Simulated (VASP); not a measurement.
# Te2Mo (P2_1/m) in VASP: notebook

Te2Mo is run at these levels: PBE+D4, PBE+D3(BJ), LDA+U; tasks: single point.

All numbers are computed with VASP 6.6.1; they aren't measurements. Logs are shortened: lines on timing, memory, paths and dates and some standing lists are left out, and cuts for length are marked.

## 1. The cell of the first run

Symmetry: P2_1/m, No. 11, monoclinic system. The conventional cell has a = 6.341 Å, b = 3.470 Å, c = 13.352 Å, α = 90.00°, β = 94.41°, γ = 90.00°. Within 3.8 Å of Te (site symmetry m) lie 3 Mo at 2.79 to 2.80 Å and 10 Te at 3.45 to 3.73 Å. Te (site symmetry m) has 3 Mo at 2.70 Å and 9 Te at 3.47 to 3.71 Å within 3.8 Å. Te (site symmetry m) has 3 Mo at 2.78 to 2.81 Å and 10 Te at 3.45 to 3.68 Å within 3.7 Å. Within 3.8 Å of Te (site symmetry m) lie 3 Mo at 2.70 to 2.71 Å and 9 Te at 3.47 to 3.73 Å. Mo (site symmetry m) has 6 Te at 2.70 to 2.81 Å and 4 Mo at 2.89 to 3.47 Å within 3.6 Å. Within 3.6 Å of Mo (site symmetry m) lie 6 Te at 2.70 to 2.80 Å and 4 Mo at 2.89 to 3.47 Å.

## 2. Single point, PBE+D4

File INCAR:

```
SYSTEM = Te2Mo
ALGO = Normal ; EDIFF = 1E-6
ENCUT = 520 ; GGA = PE
ISIF = 2 ; ISMEAR = -1
IVDW = 13 ; LASPH = .True.
LCHARG = .True. ; LELF = .True.
LREAL = .False. ; LVHAR = .True.
LWAVE = .False. ; NBANDS = 64
NELM = 60 ; PREC = Accurate
SIGMA = 0.05
```

File KPOINTS:

```
k-points
0
Gamma
  3 6 2
  0 0 0
```

File POSCAR:

```
Te2Mo
1.0
    6.3414485992      0.0000000000     -0.0184527758
    0.0000000000      3.4697975687      0.0000000000
   -0.9888164331      0.0000000000     13.3149751221
Te Mo
8 4
Direct
    0.9475164011      0.7500000000      0.6069698491
    0.0524835989      0.2500000000      0.3930301509
    0.9004861195      0.2500000000      0.8453232287
    0.0995138805      0.7500000000      0.1546767713
    0.4099059291      0.7500000000      0.8933143534
    0.5900940709      0.2500000000      0.1066856466
    0.4439838693      0.2500000000      0.6540945813
    0.5560161307      0.7500000000      0.3459054187
    0.8174781071      0.7500000000      0.9924318674
    0.1825218929      0.2500000000      0.0075681326
    0.6804614151      0.2500000000      0.4938162316
    0.3195385849      0.7500000000      0.5061837684
```

Potentials or basis: VASP PAW PBE potentials, release 64 (Te, Mo_sv).

Command:

```console
> cat potpaw_PBE.64/Te/POTCAR potpaw_PBE.64/Mo_sv/POTCAR > POTCAR
> mpirun -np 1 vasp_std > vasp.out
```

OUTCAR:

```text
SYSTEM = Te2Mo
   EDIFF = 1E-6
   ENCUT = 520
   GGA = PE
   ISIF = 2
   ISMEAR = -1
   IVDW = 13
   LASPH = .True.
   LREAL = .False.
   NELM = 60
   PREC = Accurate

 ion  position               nearest neighbor table
   1  0.948  0.750  0.607-  11 2.79  11 2.79  12 2.80   2 3.45   2 3.45   7 3.61   7 3.61   3 3.66
                             3 3.66
   2  0.052  0.250  0.393-  12 2.79  12 2.79  11 2.80   1 3.45   1 3.45   8 3.61   8 3.61   4 3.66
                             4 3.66
   3  0.900  0.250  0.845-  10 2.70   9 2.70   9 2.70   1 3.66   1 3.66   5 3.66   5 3.66   5 3.68
                             5 3.68
   4  0.100  0.750  0.155-   9 2.70  10 2.70  10 2.70   2 3.66   2 3.66   6 3.66   6 3.66   6 3.68
                             6 3.68
   5  0.410  0.750  0.893-  10 2.78  10 2.78   9 2.81   6 3.45   6 3.45   7 3.66   7 3.66   3 3.66
                             3 3.66   3 3.68   3 3.68
   6  0.590  0.250  0.107-   9 2.78   9 2.78  10 2.81   5 3.45   5 3.45   8 3.66   8 3.66   4 3.66
                             4 3.66   4 3.68   4 3.68
   7  0.444  0.250  0.654-  12 2.70  12 2.70  11 2.71   1 3.61   1 3.61   5 3.66   5 3.66
   8  0.556  0.750  0.346-  11 2.70  11 2.70  12 2.71   2 3.61   2 3.61   6 3.66   6 3.66
   9  0.817  0.750  0.992-   4 2.70   3 2.70   3 2.70   6 2.78   6 2.78   5 2.81  10 2.89  10 2.89

  10  0.183  0.250  0.008-   3 2.70   4 2.70   4 2.70   5 2.78   5 2.78   6 2.81   9 2.89   9 2.89

  11  0.680  0.250  0.494-   8 2.70   8 2.70   7 2.71   1 2.79   1 2.79   2 2.80  12 2.89  12 2.89

  12  0.320  0.750  0.506-   7 2.70   7 2.70   8 2.71   2 2.79   2 2.79   1 2.80  11 2.89  11 2.89

  LATTYP: Found a simple monoclinic cell.
 ALAT       =     6.3414754467
 B/A-ratio  =     0.5471593477
 C/A-ratio  =     2.1054471040
 COS(beta)  =    -0.0769610933

  Lattice vectors:

 A1 = (   6.3414485992,   0.0000000000,  -0.0184527758)
 A2 = (   0.0000000000,   3.4697975687,   0.0000000000)
 A3 = (  -0.9888164331,   0.0000000000,  13.3149751221)

Analysis of symmetry for initial positions (statically):
=====================================================================
 Subroutine PRICEL returns:
 Original cell was already a primitive cell.

 Routine SETGRP: Setting up the symmetry group for a
 simple monoclinic supercell.

 Subroutine GETGRP returns: Found  4 space group operations
 (whereof  2 operations were pure point group operations)
 out of a pool of  4 trial point group operations.

The static configuration has the point symmetry S_2 .
 The point group associated with its full space group is C_2h.

[... 137 lines left out ...]
   EMIN   =  10.00;   EMAX   =-10.00  energy-range for DOS
   EFERMI =   0.00;   METHOD = LEGACY
   ISMEAR =    -1;   SIGMA  =   0.05  broadening in eV -4-tet -1-fermi 0-gaus
   EFERMI_NEDOS =   21; number of points for ismear=-14 and -15
   IALGO  =     38    algorithm
   IMIX   =      4    mixing-type and parameters
     AMIX     =   0.40;   BMIX     =  1.00
     AMIX_MAG =   1.60;   BMIX_MAG =  1.00
  volume/ion in A,a.u.               =      24.41       164.72
  Fermi-wavevector in a.u.,A,eV,Ry     =   1.159239  2.190644 18.283979  1.343835
  Thomas-Fermi vector in A             =   2.295833
   LORBIT       =      0    0 simple, 1 ext, 2 COOP (PROOUT), +10 PAW based schemes
   GGA     = PE    functional components
   LHFCALC =     F    Hartree Fock is set to
   AEXX    =    0.0000 exact exchange contribution
   IVDW    =    13    specifies the selected vdW correction
   LEPSILON=     F    determine dielectric tensor
   LRPA    =     F    only Hartree local field effects (RPA)
 non-spin polarized calculation
  energy-cutoff  :      520.00
  volume of cell :      292.91
 maximum number of plane-waves:      7934
 NGX is ok and might be reduce to    48

 number of electron     103.9999994 magnetization

 Free energy of the ion-electron system (eV)
  ---------------------------------------------------
  ext. energy  EPLUGINS =         0.00000000
  ---------------------------------------------------
  free energy    TOTEN  =       -71.66265771 eV

  energy without entropy =      -71.62637497  energy(sigma->0) =      -71.64451634

 E-fermi :   8.7815     XC(G=0): -10.5851

 val. band max:        8.7798853484   @ k =   0.0000   0.1667   0.5000
 cond. band min:       8.7974332494   @ k =   0.3333   0.0000  -0.0000
 fundamental gap:      0.0175479010
 Fermi energy:         8.7815330334

 k-point     1 :       0.0000    0.0000    0.0000
  band No.  band energies     occupation
      1     -52.3425      2.00000
      2     -52.3114      2.00000
      3     -52.2826      2.00000
      4     -52.2517      2.00000
      5     -26.6069      2.00000
      6     -26.5767      2.00000
[... 1061 lines left out ...]
     63      11.1444      0.00000
     64      11.1444      0.00000

------------------------ aborting loop because EDIFF is reached ----------------------------------------

  DFT-D4 for vdW energy calculation

  Edisp (eV):   -6.85390

  FORCE on cell =-STRESS in cart. coord.  units (eV):
  Direction    XX          YY          ZZ          XY          YZ          ZX
  --------------------------------------------------------------------------------------
  -------------------------------------------------------------------------------------
  Total      -0.03245    -0.05455    -0.09528     0.00000     0.00000     0.01683
  in kB      -0.17749    -0.29839    -0.52117     0.00000     0.00000     0.09203
  external pressure =       -0.33 kB  Pullay stress =        0.00 kB

 VOLUME and BASIS-vectors are now :
 -----------------------------------------------------------------------------
  energy-cutoff  :      520.00
  volume of cell :      292.91
      direct lattice vectors                 reciprocal lattice vectors
     6.341448599  0.000000000 -0.018452776     0.157726760  0.000000000  0.011713339
     0.000000000  3.469797569  0.000000000     0.000000000  0.288201251  0.000000000
    -0.988816433  0.000000000 13.314975122     0.000218588  0.000000000  0.075119640

 POSITION                                       TOTAL-FORCE (eV/Angst)
 -----------------------------------------------------------------------------------
      5.40844      2.60235      8.06430        -0.001689     -0.000000     -0.000084
     -0.05581      0.86745      5.23222         0.001689      0.000000      0.000084
      4.87452      0.86745     11.23884         0.002170     -0.000000     -0.005384
      0.47812      2.60235      2.05768        -0.002170     -0.000000      0.005384
      1.71607      2.60235     11.88689         0.000095     -0.000000     -0.004253
      3.63656      0.86745      1.40963        -0.000095     -0.000000      0.004253
      2.16872      0.86745      8.70106         0.005754     -0.000000      0.004373
      3.18391      2.60235      4.59546        -0.005754     -0.000000     -0.004373
      4.20266      2.60235     13.19912        -0.019761     -0.000000      0.002560
      1.14997      0.86745      0.09740         0.019761     -0.000000     -0.002560
      3.82682      0.86745      6.56259         0.024157     -0.000000      0.011922
      1.52581      2.60235      6.73393        -0.024157      0.000000     -0.011922
 -----------------------------------------------------------------------------------
    total drift:                                0.000000     -0.000000      0.000000

  FREE ENERGIE OF THE ION-ELECTRON SYSTEM (eV)
  ---------------------------------------------------
  free  energy   TOTEN  =       -78.5165564995 eV

  energy  without entropy=      -78.4802737563  energy(sigma->0) =      -78.49841513
```

OSZICAR:

```text
N       E                     dE             d eps       ncg     rms          rms(c)
DAV:   1     0.868468268110E+03    0.86847E+03   -0.53511E+04  2376   0.146E+03
DAV:   2    -0.141431897383E+02   -0.88261E+03   -0.85772E+03  2512   0.347E+02
DAV:   3    -0.719977393502E+02   -0.57855E+02   -0.56254E+02  2544   0.754E+01
DAV:   4    -0.739806732284E+02   -0.19829E+01   -0.19611E+01  2480   0.130E+01
[... 11 lines left out ...]
DAV:  16    -0.716626723678E+02   -0.71299E-07   -0.11411E-05  2128   0.972E-03    0.129E-01
DAV:  17    -0.716626658709E+02    0.64969E-05   -0.53897E-06  2056   0.855E-03    0.894E-02
DAV:  18    -0.716626604865E+02    0.53844E-05   -0.51307E-06  2000   0.819E-03    0.430E-02
DAV:  19    -0.716626581267E+02    0.23598E-05   -0.39063E-06  1856   0.744E-03    0.146E-02
DAV:  20    -0.716626577083E+02    0.41839E-06   -0.47466E-07  1232   0.255E-03
   1 F= -.78516556E+02 E0= -.78498415E+02  d E =-.362827E-01
```

It took 10 min on 1 thread of Intel Xeon Platinum 8259CL at 2.50GHz (Skylake/Cascade Lake), shared host; peak memory 0.48 GiB.

Results:

| Quantity | Value |
| --- | --- |
| Free energy | -78.5166 eV |
| Pressure | 0.0 GPa |
| Largest force | 0.027 eV/Å |
| Band gap on the k mesh | zero (bands 52 and 53 overlap by 0.37 eV) |
| Dispersion energy per atom | -0.571 eV |

Forces in eV/Å, atoms in the order of the input:
```
Te  -0.002  0.000  0.000
Te   0.002  0.000  0.000
Te   0.002  0.000 -0.005
Te  -0.002  0.000  0.005
Te   0.000  0.000 -0.004
Te   0.000  0.000  0.004
Te   0.006  0.000  0.004
Te  -0.006  0.000 -0.004
Mo  -0.020  0.000  0.003
Mo   0.020  0.000 -0.003
Mo   0.024  0.000  0.012
Mo  -0.024  0.000 -0.012
```

Caveat: spin-orbit coupling is left out, which moves the levels of the heavy elements.

## 3. Single point, PBE+D3(BJ)

This run uses another cell than the first one, of 26.82 Å³/atom.

File INCAR:

```
ALGO = Normal
EDIFF = 1E-6
ENCUT = 520
GGA = PE
ISIF = 2
ISMEAR = -1
IVDW = 12
LASPH = T
LCHARG = F
LREAL = F
LWAVE = F
NBANDS = 64
NELM = 100
PREC = Accurate
SIGMA = 0.05
```

File KPOINTS:

```
k-points
0
Gamma
  4 8 2
```

File POSCAR:

```
Te2Mo
1.0
    6.4541491659      0.0000000000      0.0000000000
    0.0000000000      3.5370368810      0.0000000000
   -0.9653640253      0.0000000000     14.0988225237
Te Mo
8 4
Direct
    0.9437000000      0.7500000000      0.6045000000
    0.0563000000      0.2500000000      0.3955000000
    0.9030000000      0.2500000000      0.8514000000
    0.0970000000      0.7500000000      0.1486000000
    0.4112000000      0.7500000000      0.8955000000
    0.5888000000      0.2500000000      0.1045000000
    0.4432000000      0.2500000000      0.6484000000
    0.5568000000      0.7500000000      0.3516000000
    0.8167000000      0.7500000000      0.9926000000
    0.1833000000      0.2500000000      0.0074000000
    0.6819000000      0.2500000000      0.4934000000
    0.3181000000      0.7500000000      0.5066000000
```

Potentials or basis: VASP PAW PBE potentials, release 64 (Te, Mo_sv).

Command:

```console
> cat potpaw_PBE.64/Te/POTCAR potpaw_PBE.64/Mo_sv/POTCAR > POTCAR
> mpirun -np 1 vasp_std > vasp.out
```

OUTCAR:

```text
EDIFF = 1E-6
   ENCUT = 520
   GGA = PE
   ISIF = 2
   ISMEAR = -1
   IVDW = 12
   LASPH = T
   LREAL = F
   NELM = 100
   PREC = Accurate
 IVDW          = 12

 ion  position               nearest neighbor table
   1  0.944  0.750  0.605-  11 2.84  11 2.84  12 2.87   2 3.56   2 3.56
   2  0.056  0.250  0.395-  12 2.84  12 2.84  11 2.87   1 3.56   1 3.56
   3  0.903  0.250  0.851-   9 2.75   9 2.75  10 2.75
[... 1848 lines left out ...]
  in kB     -57.36515   -56.44144   -59.86149     0.00000     0.00000     0.85979
  external pressure =      -57.89 kB  Pullay stress =        0.00 kB

 VOLUME and BASIS-vectors are now :
 -----------------------------------------------------------------------------
  energy-cutoff  :      520.00
  volume of cell :      321.86
      direct lattice vectors                 reciprocal lattice vectors
     6.454149166  0.000000000  0.000000000     0.154939090  0.000000000  0.010608873
     0.000000000  3.537036881  0.000000000     0.000000000  0.282722526  0.000000000
    -0.965364025  0.000000000 14.098822524     0.000000000  0.000000000  0.070927909

 POSITION                                       TOTAL-FORCE (eV/Angst)
 -----------------------------------------------------------------------------------
      5.50722      2.65278      8.52274         0.003127     -0.000000     -0.382560
     -0.01843      0.88426      5.57608        -0.003127     -0.000000      0.382560
      5.00619      0.88426     12.00374        -0.005203     -0.000000      0.659055
      0.48260      2.65278      2.09509         0.005203     -0.000000     -0.659055
      1.78946      2.65278     12.62550        -0.001695      0.000000      0.412954
      3.69932      0.88426      1.47333         0.001695     -0.000000     -0.412954
      2.23454      0.88426      9.14168         0.002696     -0.000000     -0.693604
      3.25425      2.65278      4.95715        -0.002696      0.000000      0.693604
      4.31288      2.65278     13.99449         0.256243     -0.000000     -0.030750
      1.17590      0.88426      0.10433        -0.256243     -0.000000      0.030750
      3.92477      0.88426      6.95636        -0.323656     -0.000000     -0.043293
      1.56401      2.65278      7.14246         0.323656     -0.000000      0.043293
 -----------------------------------------------------------------------------------
    total drift:                               -0.000000      0.000000     -0.000000

  FREE ENERGIE OF THE ION-ELECTRON SYSTEM (eV)
  ---------------------------------------------------
  free  energy   TOTEN  =       -77.7708763158 eV

  energy  without entropy=      -77.7353841152  energy(sigma->0) =      -77.75313022
```

stdout:

```text
POSCAR found type information on POSCAR TeMo
 POSCAR found :  2 types and      12 ions
 scaLAPACK will be used
 LDA part: xc-table for (Slater+PW92), standard interpolation
 POSCAR, INCAR and KPOINTS ok, starting setup
 FFT: planning ... GRIDC
 FFT: planning ... GRID_SOFT
 FFT: planning ... GRID
 WAVECAR not read
 entering main loop
```

Run time: 7.8 min. Hardware: 1 thread of Intel Xeon 6975P-C (Granite Rapids), shared host; peak memory 0.67 GiB.

Results:

```
Free energy                : -77.7709 eV
Pressure                   : -5.8 GPa
Largest force              : 0.694 eV/Å
Band gap on the k mesh     : zero (bands 52 and 53 overlap by 0.11 eV)
Dispersion energy per atom : -0.499 eV
```

Forces on the atoms (eV/Å):
```
Te   0.003  0.000 -0.383
Te  -0.003  0.000  0.383
Te  -0.005  0.000  0.659
Te   0.005  0.000 -0.659
Te  -0.002  0.000  0.413
Te   0.002  0.000 -0.413
Te   0.003  0.000 -0.694
Te  -0.003  0.000  0.694
Mo   0.256  0.000 -0.031
Mo  -0.256  0.000  0.031
Mo  -0.324  0.000 -0.043
Mo   0.324  0.000  0.043
```

Levels at points of the mesh, in eV from the Fermi level:
```csv
k point,band 49,band 50,band 51,band 52,band 53,band 54,band 55,band 56
"(0.00, 0.00, 0.00)",-0.40,-0.11,0.07,0.08,0.43,0.65,0.81,0.91
"(0.50, 0.00, 0.00)",-0.78,-0.77,-0.64,-0.56,-0.02,0.03,0.79,0.81
"(0.00, 0.50, 0.00)",-1.41,-1.41,-1.38,-1.38,1.00,1.00,1.08,1.08
"(0.50, 0.50, 0.00)",-0.98,-0.98,-0.90,-0.90,0.95,0.95,1.00,1.00
"(0.00, 0.00, 0.50)",-0.08,-0.06,-0.03,-0.03,0.45,0.54,0.83,0.89
"(0.50, 0.00, 0.50)",-0.78,-0.77,-0.62,-0.41,0.01,0.06,0.76,0.83
"(0.00, 0.50, 0.50)",-1.44,-1.44,-1.37,-1.37,0.99,0.99,1.08,1.08
"(0.50, 0.50, 0.50)",-0.98,-0.98,-0.90,-0.90,0.96,0.96,0.97,0.97
```

Caveat: the cell stands under tension; spin-orbit coupling is left out, which moves the levels of the heavy elements.

[end of part 1 of 2]

The gap in the log of VASP goes by the Fermi energy; the results here count the filled bands.